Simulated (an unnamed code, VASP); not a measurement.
**Two plane-wave programs on TiAl3**

```
Ti Al
1.0
    -1.90767    1.90767    4.27637
     1.90767   -1.90767    4.27637
     1.90767    1.90767   -4.27637
Ti Al
1 3
Direct
  0.00000 0.00000 0.00000
  0.50000 0.50000 0.00000
  0.75000 0.25000 0.50000
  0.25000 0.75000 0.50000
```

Alike in both runs: functional PBEsol; k mesh 14 × 14 × 14; occupations gaussian, width 0.1 eV; no spin polarisation.

The unnamed code relaxed the structure, and its values are those at the end. VASP's run is a single point on that final structure, the one shown.

|  | VASP | unnamed code |
| --- | --- | --- |
| version | VASP 6.6.1 | unnamed code |
| potentials or method | VASP PAW PBE potentials, release 64 (Ti_sv, Al) | scalar-relativistic, plane waves, PAW |
| plane-wave cutoff (eV) | 520 | 420 |
| valence electrons in the cell | 21 | 21 |

VASP gave:

```
gap on the k mesh at the Fermi level (eV) : none
pressure (GPa)                            : 0.1
```

**Question.** Which values does the unnamed code return?

**Answer.** gap on the k mesh at the Fermi level (eV): none; pressure (GPa): 0.0.

VASP's potentials were made for PBE, not for PBEsol, and the unnamed code warns of the same on its side. A gap of «none» marks a metal or a gap that the smearing closes.

Cost of the runs:

|  | unnamed code | VASP |
| --- | --- | --- |
| wall time | 6.4 s | not given |
| run on | 8 threads | 1 core |
| processor | Intel Xeon Platinum 8488C (Sapphire Rapids) | Intel Xeon 6975P-C (Granite Rapids) |
| launch command | `dft run input.yaml --threads 8 --pin off --max-ram 22528MiB --backend cpu --events-out ev --progress --plain --runs-dir out` | `mpirun -np 1 vasp_std > vasp.out` |

Each time is that of a single run on a shared host, so it is rough. The unnamed code's time covers its whole relaxation, of 4 steps. The unnamed code was a development build.
